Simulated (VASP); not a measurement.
# Sn8O16F (a cell with a defect) in VASP: single point with r2SCAN

Aim: the single point of Sn8O16F (a cell with a defect) with r2SCAN.

All numbers are computed with VASP 6.6.1; they aren't measurements. Logs are shortened: lines on timing, memory, paths and dates and some standing lists are left out, and cuts for length are marked.

## Step 1: The cell of the first run

The cell holds a defect, 25 atoms: a = 6.827 Å, b = 6.827 Å, c = 6.476 Å, α = 90.00°, β = 90.00°, γ = 90.00°.

## Step 2: Single point, r2SCAN, collinear spin

Input file POSCAR:

```
Sn8O16F
1.0
    4.8274600300      4.8274600300      0.0000000000
   -4.8274600300      4.8274600300      0.0000000000
    0.0000000000      0.0000000000      6.4759066800
Sn O F
8 16 1
Direct
   -0.0032844300      0.5032240200      0.2428571600
    0.4927294800     -0.0013886300      0.2430660700
   -0.0128225900     -0.0032348200     -0.0055144600
    0.5005996800      0.5003465600      0.0005152700
    0.0042512700      0.5055799900      0.7440886200
    0.4890972500     -0.0007326400      0.7410044200
   -0.0113866300      0.0066997200      0.4945369100
    0.5041862100      0.5058578300      0.5036417900
   -0.0129686300      0.8105685100      0.2485160600
    0.5714301600      0.3168419400      0.2660426500
   -0.0316245400      0.1954707700      0.2434192500
    0.4985868800      0.6933508800      0.2500891300
    0.2912264400     -0.0654286700     -0.0217258700
    0.8073803700      0.5099616200     -0.0094868800
    0.1915580500      0.5358473400     -0.0067015800
    0.6793514100      0.0020803600     -0.0075426900
   -0.0163686500      0.8113152000      0.7381873400
    0.4951976000      0.3065059400      0.7504320500
    0.0001179600      0.1970011300      0.7498390800
    0.5035598900      0.6925580000      0.7473453900
    0.2974196300      0.0055427700      0.4898708500
    0.8120704200      0.5075612700      0.4992710000
    0.1967792900      0.4944591700      0.4897863000
    0.6825282700     -0.0064859200      0.4965776700
    0.3114354300      0.2238898100      0.1174364000
```

Input file INCAR.step1:

```
PREC = Accurate ; ENCUT = 580
ISMEAR = -1 ; SIGMA = 0.01
LREAL = Auto ; LASPH = True
NELM = 200 ; ISPIN = 2
MAGMOM = 0 0 0 0 0 0 0 0 0 0.44 0.02 0 0.31 0 0.02 0 0.01 0 0 0.01 0 0.05 0 0 0.27 ; NUPDOWN = 1.0
NBANDS = 130 ; GGA = PE
ALGO = Normal ; EDIFF = 1E-5
LWAVE = True ; LCHARG = False
GGA_COMPAT = False ; ISYM = -1
```

Input file INCAR.step2:

```
PREC = Accurate ; ENCUT = 580
EDIFF = 1E-6 ; ISMEAR = -1
SIGMA = 0.01 ; LREAL = Auto
LASPH = True ; NELM = 200
ALGO = Normal ; ISIF = 2
LWAVE = False ; LCHARG = False
ISPIN = 2 ; MAGMOM = 0 0 0 0 0 0 0 0 0 0.44 0.02 0 0.31 0 0.02 0 0.01 0 0 0.01 0 0.05 0 0 0.27
LORBIT = 11 ; NUPDOWN = 1.0
METAGGA = R2SCAN ; LMIXTAU = True
NBANDS = 130 ; ISTART = 1
GGA_COMPAT = False ; ISYM = -1
```

Input file KPOINTS:

```
explicit points
1
Reciprocal
  0.25000000   0.25000000   0.25000000 1
```

Potentials or basis: VASP PAW PBE potentials, release 64 (Sn_d, O, F).

On the command line:

```bash
$ cat potpaw_PBE.64/Sn_d/POTCAR potpaw_PBE.64/O/POTCAR potpaw_PBE.64/F/POTCAR > POTCAR
$ cp INCAR.step1 INCAR
$ mpirun -np 1 vasp_std > vasp.out
$ cp INCAR.step2 INCAR
$ mpirun -np 1 vasp_std > vasp.out
```

OUTCAR:

```text
PREC = Accurate
   ENCUT = 580
   EDIFF = 1E-6
   ISMEAR = -1
   LREAL = Auto
   LASPH = True
   NELM = 200
   ISIF = 2
   ISPIN = 2
   LORBIT = 11
   NUPDOWN = 1.0
   METAGGA = R2SCAN
   ISTART = 1
   ISYM = -1

 ion  position               nearest neighbor table
   1  0.997  0.503  0.243-  14 2.08  22 2.09   9 2.10  23 2.10  15 2.10  11 2.11   5 3.23   5 3.25
                             4 3.73   3 3.73
   2  0.493  0.999  0.243-  16 2.06  21 2.08  12 2.08  24 2.09  25 2.14  13 2.24  10 2.24   6 3.22
                             6 3.25   3 3.74   4 3.75   7 3.76
   3  0.987  0.997  0.994-   9 2.08  17 2.09  19 2.09  16 2.10  11 2.11  13 2.12  25 2.82   7 3.24
                             7 3.24   5 3.73   1 3.73   2 3.74
   4  0.501  0.500  0.001-  12 2.09  18 2.09  14 2.10  20 2.10  15 2.12  10 2.18  25 2.41   8 3.22
                             8 3.26   1 3.73   2 3.75
   5  0.004  0.506  0.744-  22 2.06  15 2.07  14 2.09  17 2.09  19 2.11  23 2.11   1 3.23   1 3.25
                             3 3.73   8 3.75   8 3.75
   6  0.489  0.999  0.741-  24 2.06  16 2.08  21 2.09  13 2.09  20 2.10  18 2.10   2 3.22   2 3.25
                             8 3.70
   7  0.989  0.007  0.495-  17 2.07  11 2.08   9 2.08  24 2.09  19 2.10  21 2.11   3 3.24   3 3.24
                             2 3.76
   8  0.504  0.506  0.504-  20 2.03  10 2.06  12 2.08  18 2.10  23 2.10  22 2.10   4 3.22   4 3.26
                             6 3.70   5 3.75   5 3.75
   9  0.987  0.811  0.249-   3 2.08   7 2.08   1 2.10
  10  0.571  0.317  0.266-   8 2.06   4 2.18   2 2.24
  11  0.968  0.195  0.243-   7 2.08   1 2.11   3 2.11
  12  0.499  0.693  0.250-   8 2.08   2 2.08   4 2.09
  13  0.291  0.935  0.978-   6 2.09   3 2.12   2 2.24
  14  0.807  0.510  0.991-   1 2.08   5 2.09   4 2.10
[... 9 lines left out ...]
  24  0.683  0.994  0.497-   6 2.06   7 2.09   2 2.09
  25  0.311  0.224  0.117-   2 2.14   4 2.41   3 2.82

IMPORTANT INFORMATION: All symmetrisations will be switched off!
NOSYMM: (Re-)initialisation of all symmetry stuff for point group C_1.

----------------------------------------------------------------------------------------

                                     Primitive cell

  volume of cell :     301.8339

  direct lattice vectors                    reciprocal lattice vectors
     4.827460030  4.827460030  0.000000000     0.103574136  0.103574136  0.000000000
    -4.827460030  4.827460030  0.000000000    -0.103574136  0.103574136  0.000000000
     0.000000000  0.000000000  6.475906680     0.000000000  0.000000000  0.154418532

  length of vectors
     6.827059446  6.827059446  6.475906680     0.146475947  0.146475947  0.154418532

  position of ions in fractional coordinates (direct lattice)
     0.996715570  0.503224020  0.242857160
     0.492729480  0.998611370  0.243066070
     0.987177410  0.996765180  0.994485540
     0.500599680  0.500346560  0.000515270
     0.004251270  0.505579990  0.744088620
     0.489097250  0.999267360  0.741004420
[... 17 lines left out ...]
     0.682528270  0.993514080  0.496577670
     0.311435430  0.223889810  0.117436400

  ion indices of the primitive-cell ions
   primitive index   ion index
                 1           1
                 2           2
                 3           3
                 4           4
                 5           5
                 6           6
[... 17 lines left out ...]
                24          24
                25          25

----------------------------------------------------------------------------------------

 KPOINTS: explicit points

Read explicit list of k-points.

 Found      1 k-points:

 Following reciprocal coordinates:
            Coordinates               Weight
  0.250000  0.250000  0.250000      1.000000
   k-points           NKPTS =      1   k-points in BZ     NKDIM =      1   number of bands    NBANDS=    130
   number of dos      NEDOS =    301   number of ions     NIONS =     25
   total plane-waves  NPLWV = 157464
   dimension x,y,z NGX =    54 NGY =   54 NGZ =   54
   dimension x,y,z NGXF=   108 NGYF=  108 NGZF=  108
   ions per type =               8  16   1
   NGX,Y,Z   is equivalent  to a cutoff of  13.15, 13.15, 13.86 a.u.
   NGXF,Y,Z  is equivalent  to a cutoff of  26.30, 26.30, 27.73 a.u.
 SYSTEM =  unknown system
   PREC   = accura    normal or accurate (medium, high low for compatibility)
   ISTART =      1    job   : 0-new  1-cont  2-samecut
   ICHARG =      0    charge: 1-file 2-atom 10-const
   ISPIN  =      2    spin polarized calculation?
   LNONCOLLINEAR =      F non collinear calculations
   LSORBIT =      F    spin-orbit coupling
   LASPH  =      T    aspherical Exc in radial PAW
   ENCUT  =  580.0 eV  42.63 Ry    6.53 a.u.  13.41 13.41 12.72*2*pi/ulx,y,z
   NELM   =    200;   NELMIN=  2; NELMDL=  0     # of ELM steps
   EDIFF  = 0.1E-05   stopping-criterion for ELM
   LREAL  =      T    real-space projection
   EDIFFG = 0.1E-04   stopping-criterion for IOM
   NSW    =      0    number of steps for IOM
   IBRION =     -1    ionic relax: 0-MD 1-quasi-New 2-CG
   NFREE  =      0    steps in history (QN), initial steepest desc. (CG)
   ISIF   =      2    stress and relaxation
   ISYM   =     -1    0-nonsym 1-usesym 2-fastsym
   POTIM  = 0.5000    time-step for ionic-motion
   TEBEG  =    0.0;   TEEND  =   0.0 temperature during run
   PSTRESS=    0.0 pullay stress
   NELECT =     215.0000    total number of electrons
   NUPDOWN=       1.0000    fix difference up-down
   EMIN   =  10.00;   EMAX   =-10.00  energy-range for DOS
   EFERMI =   0.00;   METHOD = LEGACY
   ISMEAR =    -1;   SIGMA  =   0.01  broadening in eV -4-tet -1-fermi 0-gaus
   EFERMI_NEDOS =   21; number of points for ismear=-14 and -15
   IALGO  =     38    algorithm
   IMIX   =      4    mixing-type and parameters
     AMIX     =   0.40;   BMIX     =  1.00
     AMIX_MAG =   1.60;   BMIX_MAG =  1.00
  volume/ion in A,a.u.               =      12.07        81.48
  Fermi-wavevector in a.u.,A,eV,Ry     =   1.462059  2.762892 29.084052  2.137618
  Thomas-Fermi vector in A             =   2.578317
   LORBIT       =     11    0 simple, 1 ext, 2 COOP (PROOUT), +10 PAW based schemes
   METAGGA = R2SCAN    functional components
   LHFCALC =     F    Hartree Fock is set to
   AEXX    =    0.0000 exact exchange contribution
   IVDW    =     0    specifies the selected vdW correction
   LEPSILON=     F    determine dielectric tensor
   LRPA    =     F    only Hartree local field effects (RPA)
 spin polarized calculation
  energy-cutoff  :      580.00
  volume of cell :      301.83
 maximum number of plane-waves:      9557
 NGX is ok and might be reduce to    54

 number of electron     214.9999995 magnetization       1.0000000

 Free energy of the ion-electron system (eV)
  ---------------------------------------------------
  ext. energy  EPLUGINS =         0.00000000
  ---------------------------------------------------
  free energy    TOTEN  =      -340.07350787 eV

  energy without entropy =     -340.07350787  energy(sigma->0) =     -340.07350787

 E-fermi :   5.6667     XC(G=0): -11.9295

 val. band max:        5.3597289039   @ k =   0.2500   0.2500   0.2500
 cond. band min:       6.0633973957   @ k =   0.2500   0.2500   0.2500
 fundamental gap:      0.7036684918
 Fermi energy:         5.2795241451

 spin component 1

 k-point     1 :       0.2500    0.2500    0.2500
  band No.  band energies     occupation
      1     -18.7881      1.00000
      2     -16.2493      1.00000
      3     -16.2329      1.00000
      4     -16.1827      1.00000
      5     -16.1416      1.00000
      6     -16.1158      1.00000
[... 111 lines left out ...]
    118      13.2279      0.00000
    119      13.5629      0.00000
 Fermi energy:         5.6666950286

 spin component 2

 k-point     1 :       0.2500    0.2500    0.2500
  band No.  band energies     occupation
      1     -18.2725      1.00000
      2     -16.2479      1.00000
      3     -16.1960      1.00000
      4     -16.1619      1.00000
      5     -16.1364      1.00000
      6     -16.1096      1.00000
[... 111 lines left out ...]
    118      13.2497      0.00000
    119      13.5978      0.00000
 [bands above 119 left out]

------------------------ aborting loop because EDIFF is reached ----------------------------------------

  FORCE on cell =-STRESS in cart. coord.  units (eV):
  Direction    XX          YY          ZZ          XY          YZ          ZX
  --------------------------------------------------------------------------------------
  -------------------------------------------------------------------------------------
  Total       -7.6593707     -6.2479015     -8.9468166     -0.9012896      0.9791681     -0.2557257
  in kB      -40.6570364    -33.1647557    -47.4909839     -4.7841743      5.1975647     -1.3574288
  external PRESSURE =     -40.4375920 kB  Pullay stress =       0.0000000 kB

 VOLUME and BASIS-vectors are now :
 -----------------------------------------------------------------------------
  energy-cutoff  :      580.00
  volume of cell :      301.83
      direct lattice vectors                 reciprocal lattice vectors
     4.827460030  4.827460030  0.000000000     0.103574136  0.103574136  0.000000000
    -4.827460030  4.827460030  0.000000000    -0.103574136  0.103574136  0.000000000
     0.000000000  0.000000000  6.475906680     0.000000000  0.000000000  0.154418532

 POSITION                                       TOTAL-FORCE (eV/Angst)
 -----------------------------------------------------------------------------------
      2.38231      7.24090      1.57272        -0.031134      0.030390     -0.028567
     -2.44212      7.19939      1.57407         0.088078     -0.080705     -0.033087
     -0.04628      9.57740      6.44020         0.040178     -0.027039     -0.003437
      0.00122      4.83203      0.00334        -0.115419      0.052967     -0.106038
     -2.42014      2.46119      4.81865        -0.096299      0.032100      0.042098
     -2.46283      7.18502      4.79868         0.101552     -0.045170      0.034190
[... 17 lines left out ...]
     -1.50127      8.09103      3.21579        -0.070432      0.017769     -0.011363
      0.42262      2.58426      0.76051         0.207813      0.186470      0.107065
 -----------------------------------------------------------------------------------
    total drift:                               -0.018894      0.010748     -0.000908

  FREE ENERGIE OF THE ION-ELECTRON SYSTEM (eV)
  ---------------------------------------------------
  free  energy   TOTEN  =      -340.0735078713 eV

  energy  without entropy=     -340.0735078713  energy(sigma->0) =     -340.07350787

 total charge

# of ion       s       p       d       tot
------------------------------------------
    1        0.834   1.035  10.326  12.195
    2        0.821   1.010  10.324  12.155
    3        0.836   1.034  10.324  12.194
    4        0.828   1.007  10.314  12.149
    5        0.835   1.059  10.342  12.237
    6        0.836   1.061  10.342  12.239
[... 17 lines left out ...]
   24        1.561   3.521   0.000   5.081
   25        1.761   4.332   0.000   6.093
--------------------------------------------------
tot         33.447  68.646  82.670 184.763

 magnetization (x)

# of ion       s       p       d       tot
------------------------------------------
    1       -0.001  -0.001  -0.000  -0.002
    2       -0.006  -0.006  -0.000  -0.012
    3       -0.002  -0.004  -0.001  -0.007
    4       -0.003  -0.006  -0.001  -0.010
    5       -0.002   0.000   0.001  -0.001
    6       -0.002  -0.004  -0.001  -0.007
[... 17 lines left out ...]
   24       -0.000  -0.000   0.000  -0.001
   25        0.000   0.233   0.000   0.234
--------------------------------------------------
tot         -0.011   0.907  -0.004   0.893
```

It took 13 min on 1 thread of Intel Xeon Platinum 8488C (Sapphire Rapids), shared host; peak memory 0.61 GiB.

Results:

| Quantity | Value |
| --- | --- |
| Free energy | -340.0735 eV |
| Pressure | -4.0 GPa |
| Largest force | 0.299 eV/Å |
| Net moment | 1.00 μB per cell |
| Site moments | Sn -0.00, -0.01 (each value once); O -0.00, +0.37, +0.02, +0.26, +0.00, +0.01, +0.04 (each value once); F +0.23 μB |
| Valence electrons inside the program's atomic spheres | Sn 12.20, 12.15, 12.19, 12.24, 12.23, 12.28 (each value once); O 5.08, 4.99, 5.06, 5.00, 5.09, 5.07 (each value once); F 6.09 |

Forces on the atoms (eV/Å):
```
Sn  -0.031  0.030 -0.029
Sn   0.088 -0.081 -0.033
Sn   0.040 -0.027 -0.003
Sn  -0.115  0.053 -0.106
Sn  -0.096  0.032  0.042
Sn   0.102 -0.045  0.034
Sn   0.011 -0.085 -0.008
Sn  -0.033  0.127  0.107
O   -0.006  0.025 -0.006
O   -0.164 -0.221 -0.048
O    0.083  0.069  0.000
O    0.047 -0.040  0.005
O   -0.162  0.172  0.009
O    0.005 -0.056  0.024
O    0.088 -0.127 -0.011
O   -0.049 -0.039  0.022
O    0.004  0.044 -0.004
O   -0.004 -0.015 -0.001
O    0.006 -0.012  0.003
O    0.002 -0.033 -0.049
O    0.012  0.035 -0.032
O    0.027 -0.036 -0.002
O    0.011  0.027 -0.009
O   -0.070  0.018 -0.011
F    0.208  0.186  0.107
```

Caveat: the PAW data sets were made with another functional, which shifts forces and pressure a little; spin-orbit coupling is left out, which moves the levels of the heavy elements; the total moment is fixed, so each spin has its own Fermi level and the state may be an excited one.
